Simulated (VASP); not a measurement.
Ta12F, 13 atoms in the cell. The cell holds a slab with vacuum, 13 atoms: a = 5.634 Å, b = 5.634 Å, c = 21.444 Å, α = 90.00°, β = 90.00°, γ = 109.47°. 

* Program: VASP 6.6.1
* Task: single point
* Functional: LDA
* Potentials or basis: VASP PAW LDA potentials, release 64 (Ta_pv, F)
* Cutoff: 520 eV
* k mesh: 5 × 5 × 1
* Occupations: gaussian, width 0.1 eV
* Spin: collinear spin
* Starting moments: [0.0, 0.0, 0.0, 0.0, 0.0, 0.0, 0.0, 0.0, 0.0, 0.0, 0.0, 0.0, 1.0] μB
* Dipole correction: yes
* Further INCAR settings: ALGO = Normal; EDIFF = 1e-06; NBANDS = 86; NELMDL = -8

Potentials or basis: VASP PAW LDA potentials, release 64 (Ta_pv, F).

Launch:

```console
$ cat potpaw_LDA.64/Ta_pv/POTCAR potpaw_LDA.64/F/POTCAR > POTCAR
$ mpirun -np 4 vasp_std > vasp.out
```

Hardware: 4 MPI ranks on Intel(R) Xeon(R) 6975P-C (Granite Rapids), on a shared host.

Question: Estimate the wall time of this run.

Answer: Wall time 11 min on 4 MPI ranks on Intel(R) Xeon(R) 6975P-C (Granite Rapids), with other jobs on the host, peak memory 0.93 GiB a rank. Counts: scf iterations 32, k points 9.
